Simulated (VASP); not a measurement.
Runs of VASP 6.6.1 on BeTe. The structure is cubic, space group F-43m (No. 216). The conventional cell has a = 5.540 Å, b = 5.540 Å, c = 5.540 Å, α = 90.00°, β = 90.00°, γ = 90.00°. Within 3.2 Å of Be (site symmetry -43m) lie 4 Te at 2.40 Å. Within 3.2 Å of Te (site symmetry -43m) lie 4 Be at 2.40 Å. 

| k mesh | gap on the mesh (eV) | pressure (GPa) |
| --- | --- | --- |
| 12 × 12 × 12 | 1.85 | 4.4 |
| 8 × 8 × 8 | 1.85 | 4.5 |
| 4 × 4 × 4 | 1.84 | (a) |
| 6 × 6 × 6 | 1.85 | 4.5 |
| 14 × 14 × 14 | 1.85 | 4.4 |

Alike in all rows: task single point; level PBE; potentials or basis VASP PAW PBE potentials, release 64 (Be, Te); no spin polarisation; cell as given; cutoff (eV) 600; smearing gaussian 0.02 eV.

Problem. Estimate the missing entries.

Solution. (a) 5.0.

Caveats: some runs use coarse meshes; spin-orbit coupling is left out, which moves the levels of the heavy elements; the cell stands under pressure (at least some runs).

A k mesh can miss the band edges, and the runs leave out spin-orbit coupling on Te.

Time and hardware: 5 timed runs behind this (PBE single point; inputs of 2 atoms) took 4.1 to 19 s of wall time each (median 7.6 s), on one MPI rank of Intel Xeon 6975P-C (Granite Rapids). Launch command: `mpirun -np 1 vasp_std > vasp.out`. The hosts were shared, so the times are rough.
